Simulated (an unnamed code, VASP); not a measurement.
## Mo in VASP and in the unnamed code

File INCAR:

```
SYSTEM = Mo
  ALGO = Normal
  EDIFF = 1E-6
  ENCUT = 520
  GGA = PS
  ISIF = 2
  ISMEAR = 0
  LASPH = .True.
  LCHARG = .True.
  LELF = .True.
  LREAL = .False.
  LVHAR = .True.
  LWAVE = .False.
  NBANDS = 13
  NELM = 80
  PREC = Accurate
  SIGMA = 0.15
```

File KPOINTS:

```
k-points
0
Gamma
  18 18 18
  0 0 0
```

POSCAR

```
Mo
1.0
    2.8038981571      0.0000000000      0.0000000000
   -1.4019490786      2.4282470337      0.0000000000
    0.0000000000      0.0000000000      2.6190602175
Mo
1
Direct
    0.0000000000      0.0000000000      0.5000000000
```

Input for the unnamed code:

```yaml
crystal:
  lattice:
    - [2.8038981571, 0.0, 0.0]
    - [-1.4019490786, 2.4282470337, 0.0]
    - [0.0, 0.0, 2.6190602175]
  atoms:
    - { symbol: Mo, position: [0.0, 0.0, 0.5] }
basis:
  ecutwfc: 420
kpoints:
  mp_grid: { grid: [18, 18, 18] }
hamiltonian:
  xc: pbesol
scf:
  occupations: { method: gaussian, width: 0.15 }
output:
  forces: true
  stress: true
  eigenvalues: true
  write_density: true
  write_potential: true
  elf: true
  volumetric_format: npy
```

Change from the starting cell: strain +0.025 along x and y, +0.025 along z, atoms carried along.

Alike in both runs: task single point; functional PBEsol; k mesh 18 × 18 × 18; occupations gaussian, width 0.15 eV; no spin polarisation.

|  | VASP | unnamed code |
| --- | --- | --- |
| version | VASP 6.6.1 | unnamed code |
| potentials or method | VASP PAW PBE potentials, release 64 (Mo_sv) | scalar-relativistic, plane waves, PAW |
| plane-wave cutoff (eV) | 520 | 420 |
| valence electrons in the cell | 14 | 14 |

VASP gave:

- gap on the k mesh at the Fermi level (eV): none
- pressure (GPa): -16.8
- traceless stress, the component that is largest in VASP (GPa): -3.88

Estimate the unnamed code's values.

gap on the k mesh at the Fermi level (eV): none; pressure (GPa): -17.1; traceless stress, the component that is largest in VASP (GPa): -3.94.

VASP's potentials were made for PBE, not for PBEsol. A gap of «none» marks a metal or a gap that the smearing closes.

Cost of the runs:

- unnamed code: 6.3 s of wall time on 1 thread of an Arm Neoverse V1, started by `dft run input.yaml --threads 1 --pin off --max-ram 2560MiB --backend cpu --events-out ev --progress --plain --runs-dir out`.

Each run was timed once on a host shared with other jobs, which can slow it. A time includes anything else that the run computed. The unnamed code was a development build. These times show the scale of the cost.
